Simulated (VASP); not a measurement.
Here is a VASP 6.6.1 calculation.

File INCAR:

```
SYSTEM = CdS
PREC     = Accurate       ! precision mode
ENCUT    = 500            ! plane-wave cutoff, eV
EDIFF    = 1E-6           ! SCF threshold, eV
ISMEAR   = 0              ! smearing method
SIGMA    = 0.01           ! smearing width, eV
LREAL    = .False.        ! projectors in reciprocal space
LASPH    = .True.         ! aspherical terms in the spheres
NELM     = 120            ! most SCF steps
ALGO     = Normal         ! electronic algorithm
ISIF     = 2              ! what is computed and relaxed
LWAVE    = .False.        ! write WAVECAR
LCHARG   = .False.        ! write CHGCAR
NBANDS   = 16             ! bands
GGA_COMPAT= .False.
```

File KPOINTS:

```
regular mesh
0
Gamma
  4 4 4
  0 0 0
```

POSCAR

```
CdS
1.0
    4.0741374110      0.0000000000      0.0000000000
    2.0370687055      3.5283064965      0.0000000000
    2.0370687055      1.1761021655      3.3265192663
Cd S
1 1
Direct
    0.0000000000      0.0000000000      0.0000000000
    0.2500000000      0.2500000000      0.2500000000
```

Potentials or basis: VASP PAW LDA potentials, release 64 (Cd, S).

Launch:

```sh
$ cat potpaw_LDA.64/Cd/POTCAR potpaw_LDA.64/S/POTCAR > POTCAR
$ mpirun -np 1 vasp_std > vasp.out
```

Q: What does it give for the pressure?

A: 0.6 GPa.

Q: What does it give for the band gap on the k mesh?

A: 0.95 eV.

Caveat: the k points lie up to 0.47 Å⁻¹ apart.

The LDA single point behind this (2 atoms in its input) took 11 s of wall time on one MPI rank of Intel Xeon 8481C. The host was shared, so the time is rough.
